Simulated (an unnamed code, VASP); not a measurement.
Two plane-wave programs on NbB2P3

Contents of INCAR:

```
SYSTEM = NbB2P3
PREC     = Accurate       ! precision mode
ENCUT    = 520            ! plane-wave cutoff, eV
EDIFF    = 1E-7           ! SCF threshold, eV
ISMEAR   = 0              ! smearing method
SIGMA    = 0.1            ! smearing width, eV
LREAL    = .False.        ! projectors in reciprocal space
LASPH    = .True.         ! aspherical terms in the spheres
NELM     = 60             ! most SCF steps
ALGO     = Normal         ! electronic algorithm
ISIF     = 2              ! what is computed and relaxed
LWAVE    = .False.        ! write WAVECAR
LCHARG   = .False.        ! write CHGCAR
GGA      = PE             ! functional
NBANDS   = 26             ! bands
```

The input KPOINTS:

```
regular mesh
0
Gamma
  6 6 6
  0 0 0
```

POSCAR

```
NbB2P3
1.0
    5.6666151900      0.0000000000      0.0000000000
   -2.8333076000      4.9074327100      0.0000000000
    0.0000000000      0.0000000000      3.0883673900
Nb B P
1 2 3
Direct
    0.0000000000      0.0000000000      0.0000000000
    0.3333333300      0.6666666700      0.0000000000
    0.6666666700      0.3333333300      0.0000000000
    0.5000000000      0.0000000000      0.5000000000
    0.5000000000      0.5000000000      0.5000000000
    0.0000000000      0.5000000000      0.5000000000
```

Input for the unnamed code:

```yaml
crystal:
  lattice:
    - [5.66661519, 0.0, 0.0]
    - [-2.8333076, 4.90743271, 0.0]
    - [0.0, 0.0, 3.08836739]
  atoms:
    - { symbol: Nb, position: [0.0, 0.0, 0.0] }
    - { symbol: B, position: [0.33333333, 0.66666667, 0.0] }
    - { symbol: B, position: [0.66666667, 0.33333333, 0.0] }
    - { symbol: P, position: [0.5, 0.0, 0.5] }
    - { symbol: P, position: [0.5, 0.5, 0.5] }
    - { symbol: P, position: [0.0, 0.5, 0.5] }
basis:
  ecutwfc: 420
kpoints:
  mp_grid: { grid: [6, 6, 6] }
hamiltonian:
  xc: pbe
scf:
  occupations: { method: gaussian, width: 0.1 }
  lower_state_search: "off"
output:
  forces: true
  stress: true
  eigenvalues: true
```

Change from the starting cell: species swapped into the PrB2Ru3 type (P6/mmm, No. 191).

Alike in both runs: task single point; functional PBE; k mesh 6 × 6 × 6; occupations gaussian, width 0.1 eV; no spin polarisation.

|  | VASP | unnamed code |
| --- | --- | --- |
| version | VASP 6.6.1 | unnamed code |
| potentials or method | VASP PAW PBE potentials, release 64 (Nb_sv, B, P) | scalar-relativistic, plane waves, PAW |
| plane-wave cutoff (eV) | 520 | 420 |
| valence electrons in the cell | 34 | 34 |

The unnamed code gave:

* gap on the k mesh at the Fermi level (eV): none
* pressure (GPa): -18.7
* traceless stress, the component that is largest in VASP (GPa): -2.93

Problem. What did VASP give for the same quantities?

Solution. gap on the k mesh at the Fermi level (eV): none; pressure (GPa): -18.9; traceless stress, the component that is largest in VASP (GPa): -2.96.

A gap of «none» marks a metal or a gap that the smearing closes. The functional is the same, so the differences come from potentials, cutoffs and numerics.

How long it took:

- unnamed code: 2.6 s of wall time on 1 thread of an Intel Xeon Platinum 8375C (Ice Lake), started by `dft run input.yaml --threads 1 --pin off --max-ram 2048MiB --backend cpu --events-out ev --progress --plain --runs-dir out`.

Each time is that of a single run on a shared host, so it is rough. A run may also have computed things that aren't shown. The unnamed code was a development build.
